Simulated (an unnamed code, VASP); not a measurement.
Zr2O: VASP beside the unnamed code

```xyz
6
Lattice="5.3668 0.0000 0.0000 0.0000 5.3668 0.0000 0.0000 0.0000 3.2454" Properties=species:S:1:pos:R:3 pbc="T T T"
Zr    1.5433    1.5433    0.0000
Zr    3.8235    3.8235    0.0000
Zr    4.2267    1.1401    1.6227
Zr    1.1401    4.2267    1.6227
O     0.0000    0.0000    0.0000
O     2.6834    2.6834    1.6227
```

Alike in both runs: task relaxation of cell and atoms; functional PBEsol; k mesh 8 × 8 × 12; occupations gaussian, width 0.1 eV; no spin polarisation.

|  | VASP | unnamed code |
| --- | --- | --- |
| version | VASP 6.6.1 | unnamed code |
| potentials or method | VASP PAW PBE potentials, release 64 (Zr_sv, O) | scalar-relativistic, plane waves, PAW |
| plane-wave cutoff (eV) | 600 | 420 |
| valence electrons in the cell | 60 | 60 |

The unnamed code gave:

| Quantity | Value |
| --- | --- |
| gap on the k mesh at the Fermi level, each at its own relaxed structure (eV) | none |
| relaxed volume (Å³/atom) | 15.59 |
| relaxed length of the cell vector where the two differ most in proportion (Å) | 3.253 |

What did VASP give for the same quantities?

gap on the k mesh at the Fermi level, each at its own relaxed structure (eV): none; relaxed volume (Å³/atom): 15.61; relaxed length of the cell vector where the two differ most in proportion (Å): 3.254.

VASP's potentials were made for PBE, not for PBEsol. A gap of «none» marks a metal or a gap that the smearing closes.

How long it took:

|  | VASP | unnamed code |
| --- | --- | --- |
| wall time | not given | 44 s |
| run on | 1 core | 1 thread |
| processor | Intel Xeon Platinum 8488C (Sapphire Rapids) | Intel Xeon 6975P-C (Granite Rapids) |
| launch command | `mpirun -np 1 vasp_std > vasp.out` | `dft run input.yaml --threads 1 --pin off --max-ram 2560MiB --backend cpu --events-out ev --progress --plain --runs-dir out` |

Each run was timed once on a shared host, so it is rough. The unnamed code's time covers its whole relaxation, of 4 steps. The unnamed code was a development build. These times show the scale of the cost.
